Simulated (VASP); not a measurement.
A run of VASP 6.6.1 is set up as follows.

Contents of INCAR:

```
SYSTEM = WS2
PREC     = Accurate       ! precision mode
ENCUT    = 520            ! plane-wave cutoff, eV
EDIFF    = 1E-7           ! SCF threshold, eV
ISMEAR   = 0              ! smearing method
SIGMA    = 0.02           ! smearing width, eV
LREAL    = .FALSE.        ! projectors in reciprocal space
LASPH    = .TRUE.         ! aspherical terms in the spheres
NELM     = 100            ! most SCF steps
ALGO     = Normal         ! electronic algorithm
ISIF     = 2              ! what is computed and relaxed
LWAVE    = .FALSE.        ! write WAVECAR
LCHARG   = .FALSE.        ! write CHGCAR
GGA      = PE             ! functional
NBANDS   = 35             ! bands
```

File KPOINTS:

```
regular mesh
0
G
  12 12 2
  0 0 0
```

File POSCAR:

```
WS2
1.0
    3.0602641500      0.0000000000      0.0000000000
   -1.5301320750      2.6502664962      0.0000000000
    0.0000000000      0.0000000000     15.2342124473
W S
2 4
Direct
    0.3333333333      0.6666666667      0.2500000000
    0.6666666667      0.3333333333      0.7500000000
    0.3333333333      0.6666666667      0.6437681868
    0.6666666667      0.3333333333      0.1437681868
    0.3333333333      0.6666666667      0.8562318132
    0.6666666667      0.3333333333      0.3562318132
```

Potentials or basis: VASP PAW PBE potentials, release 64 (W_sv, S).

The run is started by

```bash
$ cat potpaw_PBE.64/W_sv/POTCAR potpaw_PBE.64/S/POTCAR > POTCAR
$ mpirun -np 1 vasp_std > vasp.out
```

Q: Predict the largest force.

A: 0.003 eV/Å.

Q: Estimate the pressure.

A: 7.3 GPa.

Forces in eV/Å, atoms in the order of the input:
```
W    0.000  0.000  0.000
W    0.000  0.000  0.000
S    0.000  0.000 -0.003
S    0.000  0.000 -0.003
S    0.000  0.000  0.003
S    0.000  0.000  0.003
```

Caveat: the cell differs from its parent crystal (biaxial strain in the a-b plane: -4.0 %, then relaxed in part); the stress differs along the axes, from -0 to 11 GPa; this functional lacks dispersion, which binds layers or chains, so the pressure and a relaxed spacing across them are unreliable.

Cost: the PBE single point behind this (6 atoms in its input) took 66 s of wall time on one MPI rank of Intel Xeon 6975P-C (Granite Rapids). The host was shared with other jobs, which can slow a run.
